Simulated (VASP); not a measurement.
Wanted: the native input for a VASP 6.6.1 run.

| Property | Result |
| --- | --- |
| Task | single point |
| Functional | PBE |
| Potentials or basis | VASP PAW PBE potentials, release 64 (Ti_sv, Co) |
| Cutoff | 400 eV |
| k mesh | 1 × 1 × 1, shifted |
| Occupations | fermi-dirac, width 0.1723 eV |
| Spin | no spin polarisation |
| Dipole correction | no |
| Mended | yes |
| Further INCAR settings | LREAL = Auto; ALGO = Normal; EDIFF = 1e-06; NBANDS = 98; ISYM = -1 |

The structure of TiCo lies in POSCAR:

```
TiCo
1.0
    6.2119360000     -0.0237870000      0.0571590000
   -0.0237870000      6.3309150000     -0.1234120000
    0.0571590000     -0.1234120000      6.2827850000
Ti Co
8 8
Direct
    0.1134351590      0.3509303198      0.8993269979
    0.2825004371      0.6224807379      0.2806437194
    0.0691384862      1.0432547785      0.1449999120
    0.3346532935      0.2205991452      0.4523793404
    0.6661969692      0.5703769748      0.8705824265
    0.5569828783      0.9314546396      0.1508864454
    0.9267638646      0.7579790107      0.5735970290
    0.7416367469      0.1458713732      0.7164372270
    0.5457372498      0.7809243158      0.5058342178
    0.9202690154      0.6801156598      0.1595144155
    0.9625016178      0.3445166603      0.4930206684
    0.4393424072      0.2279642848      0.1161789168
    0.3177657563      0.0084099323      0.7974335766
    0.8677397845      0.3110978075      0.1306019646
    0.2942199344      0.6740408949      0.7973373938
    0.6066597392      0.4812243766      0.3654264468
```

These files were run (other wordings do the same):

INCAR

```
PREC     = Accurate       # precision mode
ENCUT    = 400            # plane-wave cutoff, eV
EDIFF    = 1E-6           # SCF threshold, eV
ISMEAR   = -1             # smearing method
SIGMA    = 0.1723         # smearing width, eV
LREAL    = Auto         
LASPH    = T              # aspherical terms in the spheres
NELM     = 120            # most SCF steps
ALGO     = Normal         # electronic algorithm
ISIF     = 2              # what is computed and relaxed
LWAVE    = F              # write WAVECAR
LCHARG   = T              # write CHGCAR
GGA      = PE             # functional
LELF     = T              # ELF
LVHAR    = T            
NBANDS   = 98             # bands
ISYM     = -1           
GGA_COMPAT= F
```

KPOINTS

```
explicit points
1
Reciprocal
  0.25000000   0.25000000   0.25000000 1
```

Potentials or basis: VASP PAW PBE potentials, release 64 (Ti_sv, Co).

Launch:

```console
$ cat potpaw_PBE.64/Ti_sv/POTCAR potpaw_PBE.64/Co/POTCAR > POTCAR
$ mpirun -np 1 vasp_std > vasp.out
```

Results of the run:

```yaml
Pressure: -3.6 GPa
Largest_force: 3.457 eV/Å
```

Caveat: the atoms stand as in a frame of molecular dynamics; the run has no spin polarisation.

Wall time 110 s on 1 thread of AMD EPYC 7R43 64-Core Processor (Zen 3), on a shared host, peak memory 0.21 GiB.
